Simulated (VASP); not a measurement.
Wanted: the native input for a VASP 6.6.1 run.

| Property | Result |
| --- | --- |
| Task | single point |
| Functional | PBE |
| Dispersion | D3(BJ) |
| Potentials or basis | VASP PAW PBE potentials, release 64 (Mn_pv, Mo_sv, Se, F) |
| Cutoff | 520 eV |
| k mesh | 6 × 6 × 1 |
| Occupations | gaussian, width 0.1 eV |
| Spin | collinear spin, ferromagnetic start |
| Starting moments | [-4.0, -1.0, 0.0, 0.0, 0.0, 0.0] μB |
| Dipole correction | yes |
| Further INCAR settings | ALGO = Normal; EDIFF = 1e-06; NBANDS = 40; NELMDL = -8 |

The structure of MnMoSe2F2 lies in POSCAR:

```
MnMoSe2F2
1.0
    3.3025199499     -0.0000000086      0.0000000000
   -1.6512599675      2.8600661774      0.0000000000
    0.0000000000      0.0000000000     41.0530010400
Mn Mo Se F
1 1 2 2
Direct
    0.6666666667      0.3333333333      0.3696815816
    0.0000000000      0.0000000000      0.2095959638
    0.6666666667      0.3333333333      0.2503409729
    0.6666666667      0.3333333333      0.1689171297
    0.3333333333      0.6666666667      0.3932881882
    0.6666666667      0.3333333333      0.3261701096
```

These files were run (other wordings do the same):

INCAR

```
SYSTEM = MnMoSe2F2
PREC = Accurate ; ENCUT = 520
EDIFF = 1E-6 ; ISMEAR = 0
SIGMA = 0.1 ; LREAL = .FALSE.
LASPH = .TRUE. ; NELM = 200
ALGO = Normal ; ISIF = 2
LWAVE = .FALSE. ; LCHARG = .FALSE.
ISPIN = 2 ; MAGMOM = -4 -1 0 0 0 0
LORBIT = 11 ; LMAXMIX = 4
LDIPOL = .TRUE. ; IDIPOL = 3
DIPOL = 0.5 0.5 0.286 ; GGA = PE
IVDW = 12 ; NBANDS = 40
GGA_COMPAT = .FALSE. ; NELMDL = -8
```

KPOINTS

```
regular mesh
0
G
  6 6 1
  0 0 0
```

Potentials or basis: VASP PAW PBE potentials, release 64 (Mn_pv, Mo_sv, Se, F).

Command:

```sh
$ cat potpaw_PBE.64/Mn_pv/POTCAR potpaw_PBE.64/Mo_sv/POTCAR potpaw_PBE.64/Se/POTCAR potpaw_PBE.64/F/POTCAR > POTCAR
$ mpirun -np 1 vasp_std > vasp.out
```

It gave:

```json
{"Largest force": "0.188 eV/Å", "Net moment": "-4.94 μB per cell", "Site moments": "Mn -4.35; Mo +0.00; Se +0.00, -0.00; F -0.11, -0.14 μB", "Valence electrons inside the program's atomic spheres": "Mn 11.41; Mo 12.39; Se 3.85, 3.87; F 6.08, 6.05", "Dispersion energy per atom": "-0.232 eV"}
```

Caveat: the k points lie up to 0.37 Å⁻¹ apart.

Wall time 23 min on 1 thread of Intel Xeon 8259CL, on a shared host, peak memory 0.86 GiB.
